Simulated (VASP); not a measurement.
# Al18W in VASP: further runs, part 3 of 3

VASP 6.6.1.

## (5) Single point, PBE+D3(BJ)

The input, INCAR:

```
ALGO     = Normal         # electronic algorithm
EDIFF    = 1E-6           # SCF threshold, eV
ENCUT    = 520            # plane-wave cutoff, eV
GGA      = PE             # functional
ISIF     = 2              # what is computed and relaxed
ISMEAR   = 0              # smearing method
IVDW     = 12             # dispersion correction
LASPH    = T              # aspherical terms in the spheres
LCHARG   = F              # write CHGCAR
LREAL    = Auto         
LWAVE    = F              # write WAVECAR
NBANDS   = 49             # bands
NELM     = 100            # most SCF steps
PREC     = Accurate       # precision mode
SIGMA    = 0.1            # smearing width, eV
```

The input, KPOINTS:

```
k-points
0
Gamma
  4 3 1
```

The input, POSCAR:

```
Al18W
1.0
    5.7275650000      0.0000000000      0.0000000000
    4.2956740000      7.4403250000      0.0000000000
    0.0000000000      0.0000000000     17.6765370000
Al W
18 1
Direct
    0.1666665958      0.1111111410      0.0565722234
    0.6666666831      0.1111111410      0.0565722234
    0.1666667458      0.4444444295      0.0565722234
    0.6666666585      0.4444444295      0.0565722234
    0.1666666204      0.7777778524      0.0565722234
    0.6666667077      0.7777778524      0.0565722234
   -0.1750435438      0.2257031783      0.1836648208
    0.3249876740      0.2217244542      0.1872345245
   -0.1615520573      0.5537107586      0.1878891210
    0.3299454725      0.5589946676      0.1892503039
   -0.1757432381      0.8854954589      0.1898172702
    0.3227194571      0.8892260755      0.1911270290
   -0.0706462352      0.0381311300      0.3102246781
    0.4896243879     -0.0007767134      0.3226061756
    0.0103996381      0.3225485446      0.3203178881
    0.4713956804      0.3493641743      0.3147090406
    0.0621474248      0.6969862204      0.3407987662
    0.5807153635      0.6441000897      0.3214423164
    0.2633655798      0.8788321747      0.4087738452
```

Potentials or basis: VASP PAW PBE potentials, release 64 (Al, W_sv).

The run is started by

```console
$ cat potpaw_PBE.64/Al/POTCAR potpaw_PBE.64/W_sv/POTCAR > POTCAR
$ mpirun -np 1 vasp_std > vasp.out
```

OUTCAR:

```text
EDIFF = 1E-6
   ENCUT = 520
   GGA = PE
   ISIF = 2
   ISMEAR = 0
   IVDW = 12
   LASPH = T
   LREAL = Auto
   NELM = 100
   PREC = Accurate
 IVDW          = 12

 ion  position               nearest neighbor table
   1  0.167  0.111  0.057-   7 2.81   8 2.81   2 2.86   4 2.86   5 2.86   3 2.86   6 2.86   2 2.86
                            12 2.90
   2  0.667  0.111  0.057-   7 2.78   1 2.86   4 2.86   3 2.86   5 2.86   6 2.86   1 2.86   8 2.86
                            11 2.89
   3  0.167  0.444  0.057-   9 2.84   8 2.84   4 2.86   2 2.86   1 2.86   5 2.86   6 2.86   4 2.86
                            10 2.87
   4  0.667  0.444  0.057-   7 2.77   9 2.86   3 2.86   2 2.86   1 2.86   5 2.86   3 2.86   6 2.86
                            10 2.88
   5  0.167  0.778  0.057-  10 2.85   6 2.86   2 2.86   1 2.86   3 2.86   4 2.86   6 2.86  12 2.87
                            11 2.90
   6  0.667  0.778  0.057-  11 2.84   9 2.86   5 2.86   2 2.86   1 2.86   3 2.86   5 2.86   4 2.86
                            12 2.93
   7  0.825  0.226  0.184-  13 2.64   4 2.77   2 2.78   1 2.81   8 2.85  10 2.85   9 2.86  12 2.87
                             8 2.88  16 2.91  15 2.92  11 2.93
   8  0.325  0.222  0.187-  16 2.81   1 2.81   9 2.82  15 2.82   3 2.84   7 2.85  12 2.86   2 2.86
                            11 2.87   7 2.88  14 2.91  10 2.91
   9  0.838  0.554  0.188-  18 2.68  11 2.81   8 2.82   3 2.84  10 2.84   4 2.86   6 2.86   7 2.86
[... 13 lines left out ...]
  16  0.471  0.349  0.315-  13 2.65  10 2.71  17 2.76  15 2.76   8 2.81  18 2.90   7 2.91  14 2.96
                            15 2.98
  17  0.062  0.697  0.341-  19 2.65  13 2.69  16 2.76  18 2.79  14 3.01  10 3.02  18 3.03  11 3.07

  18  0.581  0.644  0.321-  19 2.47  15 2.62   9 2.68  17 2.79  14 2.83  16 2.90  12 2.97  10 3.02
                            17 3.03
  19  0.263  0.879  0.409-  13 2.44  18 2.47  14 2.53  17 2.65

  LATTYP: Found a simple monoclinic cell.
 ALAT       =     5.7275650000
 B/A-ratio  =     3.0862219809
 C/A-ratio  =     1.3228756151
 COS(beta)  =    -0.1889822093

  Lattice vectors:

 A1 = (   5.7275650000,   0.0000000000,   0.0000000000)
 A2 = (   0.0000000000,   0.0000000000, -17.6765370000)
 A3 = (  -1.4318910000,   7.4403250000,   0.0000000000)

Analysis of symmetry for initial positions (statically):
=====================================================================
 Subroutine PRICEL returns:
 Original cell was already a primitive cell.

 Routine SETGRP: Setting up the symmetry group for a
 simple monoclinic supercell.

 Subroutine GETGRP returns: Found  1 space group operations
 (whereof  1 operations were pure point group operations)
 out of a pool of  4 trial point group operations.

The static configuration has the point symmetry C_1 .

Analysis of symmetry for dynamics (positions and initial velocities):
=====================================================================
 Subroutine PRICEL returns:
 Original cell was already a primitive cell.

 Routine SETGRP: Setting up the symmetry group for a
 simple monoclinic supercell.

 Subroutine GETGRP returns: Found  1 space group operations
 (whereof  1 operations were pure point group operations)
 out of a pool of  4 trial point group operations.

The dynamic configuration has the point symmetry C_1 .

 Subroutine INISYM returns: Found  1 space group operations
 (whereof  1 operations are pure point group operations),
 and found     1 'primitive' translations
[... 91 lines left out ...]
  0.500000  0.333333  0.000000      2.000000
 -0.250000  0.333333  0.000000      2.000000
   k-points           NKPTS =      7   k-points in BZ     NKDIM =      7   number of bands    NBANDS=     49
   number of dos      NEDOS =    301   number of ions     NIONS =     19
   total plane-waves  NPLWV = 430080
   dimension x,y,z NGX =    48 NGY =   64 NGZ =  140
   dimension x,y,z NGXF=    96 NGYF=  128 NGZF=  280
   ions per type =              18   1
   NGX,Y,Z   is equivalent  to a cutoff of  13.93, 12.38, 13.17 a.u.
   NGXF,Y,Z  is equivalent  to a cutoff of  27.86, 24.77, 26.33 a.u.
 SYSTEM =  unknown system
   PREC   = accura    normal or accurate (medium, high low for compatibility)
   ISTART =      0    job   : 0-new  1-cont  2-samecut
   ICHARG =      2    charge: 1-file 2-atom 10-const
   ISPIN  =      1    spin polarized calculation?
   LNONCOLLINEAR =      F non collinear calculations
   LSORBIT =      F    spin-orbit coupling
   LASPH  =      T    aspherical Exc in radial PAW
   ENCUT  =  520.0 eV  38.22 Ry    6.18 a.u.  10.65 15.97 32.87*2*pi/ulx,y,z
   NELM   =    100;   NELMIN=  2; NELMDL= -5     # of ELM steps
   EDIFF  = 0.1E-05   stopping-criterion for ELM
   LREAL  =      T    real-space projection
   EDIFFG = 0.1E-04   stopping-criterion for IOM
   NSW    =      0    number of steps for IOM
   IBRION =     -1    ionic relax: 0-MD 1-quasi-New 2-CG
   NFREE  =      0    steps in history (QN), initial steepest desc. (CG)
   ISIF   =      2    stress and relaxation
   ISYM   =      2    0-nonsym 1-usesym 2-fastsym
   POTIM  = 0.5000    time-step for ionic-motion
   TEBEG  =    0.0;   TEEND  =   0.0 temperature during run
   PSTRESS=    0.0 pullay stress
   NELECT =      68.0000    total number of electrons
   NUPDOWN=      -1.0000    fix difference up-down
   EMIN   =  10.00;   EMAX   =-10.00  energy-range for DOS
   EFERMI =   0.00;   METHOD = LEGACY
   ISMEAR =     0;   SIGMA  =   0.10  broadening in eV -4-tet -1-fermi 0-gaus
   EFERMI_NEDOS =   21; number of points for ismear=-14 and -15
   IALGO  =     38    algorithm
   IMIX   =      4    mixing-type and parameters
     AMIX     =   0.40;   BMIX     =  1.00
     AMIX_MAG =   1.60;   BMIX_MAG =  1.00
  volume/ion in A,a.u.               =      39.65       267.55
  Fermi-wavevector in a.u.,A,eV,Ry     =   0.734387  1.387790  7.337945  0.539324
  Thomas-Fermi vector in A             =   1.827327
   LORBIT       =      0    0 simple, 1 ext, 2 COOP (PROOUT), +10 PAW based schemes
   GGA     = PE    functional components
   LHFCALC =     F    Hartree Fock is set to
   AEXX    =    0.0000 exact exchange contribution
   IVDW    =    12    specifies the selected vdW correction
   LEPSILON=     F    determine dielectric tensor
   LRPA    =     F    only Hartree local field effects (RPA)
 non-spin polarized calculation
 Gauss-broadening in eV      SIGMA  =   0.10
  energy-cutoff  :      520.00
  volume of cell :      753.28
 maximum number of plane-waves:     20302
 NGX is ok and might be reduce to    48

 number of electron      68.0000000 magnetization

 Free energy of the ion-electron system (eV)
  ---------------------------------------------------
  ext. energy  EPLUGINS =         0.00000000
  ---------------------------------------------------
  free energy    TOTEN  =       -71.78431959 eV

  energy without entropy =      -71.73628543  energy(sigma->0) =      -71.76030251

 E-fermi :   1.1751     XC(G=0):  -5.4129

 val. band max:        1.1555963441   @ k =   0.0000   0.3333   0.0000
 cond. band min:       1.2001995939   @ k =   0.0000   0.0000   0.0000
 fundamental gap:      0.0446032498
 Fermi energy:         1.1750506186

 k-point     1 :       0.0000    0.0000    0.0000
  band No.  band energies     occupation
      1     -72.1759      2.00000
      2     -36.5831      2.00000
      3     -36.4200      2.00000
      4     -36.3586      2.00000
      5      -9.3014      2.00000
      6      -7.6564      2.00000
[... 332 lines left out ...]
     45       3.3349      0.00000
     46       3.4893      0.00000
 [bands above 46 left out]

------------------------ aborting loop because EDIFF is reached ----------------------------------------

 Edisp (eV)   -4.60712

 E8    (eV) :    -2.1597

  FORCE on cell =-STRESS in cart. coord.  units (eV):
  Direction    XX          YY          ZZ          XY          YZ          ZX
  --------------------------------------------------------------------------------------
  -------------------------------------------------------------------------------------
  Total      -9.67684    -9.37832    -0.15249    -2.07739     0.00750     0.03338
  in kB     -20.58188   -19.94694    -0.32434    -4.41844     0.01595     0.07099
  external pressure =      -13.62 kB  Pullay stress =        0.00 kB

 VOLUME and BASIS-vectors are now :
 -----------------------------------------------------------------------------
  energy-cutoff  :      520.00
  volume of cell :      753.28
      direct lattice vectors                 reciprocal lattice vectors
     5.727565000  0.000000000  0.000000000     0.174594265 -0.100802054  0.000000000
     4.295674000  7.440325000  0.000000000     0.000000000  0.134402731  0.000000000
     0.000000000  0.000000000 17.676537000     0.000000000  0.000000000  0.056572167

 POSITION                                       TOTAL-FORCE (eV/Angst)
 -----------------------------------------------------------------------------------
      1.43189      0.82670      1.00000         0.081513      0.026044     -0.050985
      4.29567      0.82670      1.00000        -0.107280     -0.008721      0.008773
      2.86378      3.30681      1.00000         0.100426     -0.041577      0.064218
      5.72757      3.30681      1.00000        -0.112190      0.079622     -0.035629
      4.29567      5.78692      1.00000         0.017594     -0.084186     -0.014677
      7.15946      5.78692      1.00000         0.015828      0.031604      0.020897
[... 11 lines left out ...]
      6.09293      4.79231      5.68199        -0.001561      0.010885      0.007586
      5.28362      6.53880      7.22571         0.004445      0.005574     -0.017614
 -----------------------------------------------------------------------------------
    total drift:                                0.001532      0.001956     -0.003517

  FREE ENERGIE OF THE ION-ELECTRON SYSTEM (eV)
  ---------------------------------------------------
  free  energy   TOTEN  =       -76.3914440815 eV

  energy  without entropy=      -76.3434099216  energy(sigma->0) =      -76.36742700
```

Wall time 23 min (1 thread of Intel Xeon 8259CL, shared host); peak memory 0.86 GiB.

Results:

```
Free energy                : -76.3914 eV
Largest force              : 0.142 eV/Å
Band gap on the k mesh     : zero (bands 34 and 35 overlap by 0.28 eV)
Dispersion energy per atom : -0.242 eV
```

Forces in eV/Å, atoms in the order of the input:
```
Al   0.082  0.026 -0.051
Al  -0.107 -0.009  0.009
Al   0.100 -0.042  0.064
Al  -0.112  0.080 -0.036
Al   0.018 -0.084 -0.015
Al   0.016  0.032  0.021
Al  -0.004 -0.002  0.000
Al  -0.002  0.000  0.003
Al   0.004  0.005  0.003
Al   0.000  0.004  0.000
Al  -0.001 -0.001  0.000
Al   0.001  0.000  0.003
Al   0.000 -0.006  0.002
Al  -0.002 -0.004  0.009
Al   0.004 -0.005  0.001
Al   0.003 -0.015  0.001
Al  -0.002  0.004 -0.004
Al  -0.002  0.011  0.008
W    0.004  0.006 -0.018
```

Caveat: there is no dipole correction, which matters where the two faces differ; spin-orbit coupling is left out, which moves the levels of the heavy elements.

## (6) Single point, PBE+D3(BJ)

The input, INCAR:

```
ALGO = Normal ; EDIFF = 1E-6
ENCUT = 520 ; GGA = PE
ISIF = 2 ; ISMEAR = 0
IVDW = 12 ; LASPH = True
LCHARG = True ; LELF = True
LREAL = Auto ; LVHAR = True
LWAVE = False ; NBANDS = 49
NELM = 100 ; PREC = Accurate
SIGMA = 0.1
```

KPOINTS is that of step 5.

The input, POSCAR:

```
Al18W
1.0
    5.7275650000      0.0000000000      0.0000000000
    4.2956740000      7.4403250000      0.0000000000
    0.0000000000      0.0000000000     17.6765370000
Al W
18 1
Direct
    0.1666665958      0.1111111410      0.0565721668
    0.6666666831      0.1111111410      0.0565721668
    0.1666667458      0.4444444295      0.0565721668
    0.6666666585      0.4444444295      0.0565721668
    0.1666666204      0.7777778524      0.0565721668
    0.6666667077      0.7777778524      0.0565721668
   -0.1742036436      0.2300087698      0.1846551166
    0.3209831610      0.2262110862      0.1885588789
   -0.1652287479      0.5547463316      0.1984508052
    0.3279775133      0.5598775591      0.1914299164
   -0.1745120052      0.8848282837      0.1845096129
    0.3275023357      0.8889545820      0.1862392504
   -0.0547219878      0.0177654874      0.3020579201
    0.5044166497     -0.0038941847      0.3129845512
    0.0162956612      0.2939186124      0.3424262343
    0.4766494785      0.3436988304      0.3175146240
    0.0305252197      0.6856141365      0.3381544134
    0.5448848803      0.6546019159      0.3315966244
    0.2435953505      0.9372007271      0.4086964545
```

Potentials or basis: VASP PAW PBE potentials, release 64 (Al, W_sv).

The run is started by

```console
$ cat potpaw_PBE.64/Al/POTCAR potpaw_PBE.64/W_sv/POTCAR > POTCAR
$ mpirun -np 1 vasp_std > vasp.out
```

Run time: 6.5 min. Hardware: 1 thread of AMD EPYC 9R45 (Zen 5), shared host; peak memory 0.82 GiB.

The run converged. Its results:

```
Free energy                : -76.2090 eV
Largest force              : 0.214 eV/Å
Band gap on the k mesh     : zero (bands 34 and 35 overlap by 0.39 eV)
Dispersion energy per atom : -0.241 eV
```

Forces in eV/Å, atoms in the order of the input:
```
Al   0.092  0.054 -0.059
Al  -0.104  0.057 -0.010
Al   0.077 -0.004  0.200
Al  -0.068  0.143  0.048
Al   0.037 -0.142 -0.143
Al  -0.021 -0.058 -0.028
Al  -0.005  0.023 -0.031
Al  -0.007 -0.014  0.014
Al   0.033  0.004  0.008
Al   0.005  0.004 -0.003
Al  -0.020  0.004 -0.001
Al  -0.004  0.003  0.005
Al  -0.032  0.068 -0.067
Al  -0.037 -0.023  0.052
Al  -0.010 -0.008  0.017
Al  -0.035  0.012 -0.022
Al   0.142  0.102  0.088
Al   0.102 -0.087 -0.022
W   -0.144 -0.138 -0.043
```

Levels at points of the mesh, in eV from the Fermi level:
```
           k point  band 32  band 33  band 34  band 35  band 36  band 37
(0.00, 0.00, 0.00)    -0.61    -0.46    -0.25    -0.14     0.10     0.39
(0.50, 0.00, 0.00)    -0.59    -0.19    -0.13     0.16     0.53     0.66
```

Caveat: there is no dipole correction, which matters where the two faces differ; spin-orbit coupling is left out, which moves the levels of the heavy elements.

## (7) Overview

```tsv
cell	gap on the mesh (eV)	largest force (eV/Å)
as given, atomic positions A	none	0.14
as given, atomic positions B	none	0.12
as given, atomic positions C	none	0.14
as given, atomic positions D	none	0.14
as given, atomic positions E	none	0.21
```

Alike in all rows: task single point; level PBE+D3(BJ); potentials or basis VASP PAW PBE potentials, release 64 (Al, W_sv); no spin polarisation; k mesh 4 × 3 × 1; cutoff (eV) 520; smearing gaussian 0.1 eV.

Caveats: there is no dipole correction, which matters where the two faces differ; spin-orbit coupling is left out, which moves the levels of the heavy elements.

Total energies depend on the potentials used, so only differences within one code and one set of settings carry meaning.

The gap in the log of VASP goes by the Fermi energy; the results here count the filled bands.